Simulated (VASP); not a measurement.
Here is a VASP 6.6.1 calculation.

File INCAR:

```
SYSTEM = CdSe
ALGO = Normal ; EDIFF = 1E-7
ENCUT = 520 ; GGA = PS
ISIF = 2 ; ISMEAR = 0
LASPH = .True. ; LCHARG = .False.
LREAL = .False. ; LWAVE = .False.
NBANDS = 16 ; NELM = 100
PREC = Accurate ; SIGMA = 0.05
```

KPOINTS

```
k-points
0
Gamma
  10 10 10
  0 0 0
```

Contents of POSCAR:

```
CdSe
1.0
   -0.3345440567      2.7371786459      3.0413096065
    3.0413096065     -0.3345440567      3.0413096065
    2.7067655498      2.4026345891      0.0000000000
Cd Se
1 1
Direct
    0.0000000000      0.0000000000      0.0000000000
    0.7500000000      0.7500000000      0.7500000000
```

Potentials or basis: VASP PAW PBE potentials, release 64 (Cd, Se).

The run is started by

```sh
$ cat potpaw_PBE.64/Cd/POTCAR potpaw_PBE.64/Se/POTCAR > POTCAR
$ mpirun -np 1 vasp_std > vasp.out
```

Q: What does it give for the band gap on the k mesh?

A: 0.08 eV (least direct gap 0.23 eV).

Q: What does it give for the pressure?

A: 13.1 GPa.

Stress tensor (GPa, compression positive):
```
13.55 16.56  0.00
16.56 12.32  0.00
 0.00  0.00 13.52
```

Caveat: the cell differs from its parent crystal (engineering shear strain xz -0.2200, normal strain along z -0.1000); the cell stands under pressure; semilocal functionals underestimate gaps, and a narrow one can read as zero; the PAW data sets were made with another functional, which shifts forces and pressure a little. A k mesh can miss the band edges.

Timing: the PBEsol single point behind this (2 atoms in its input) took 1.8 min on one MPI rank of AMD EPYC 9R45 (Zen 5). The host was shared with other jobs.
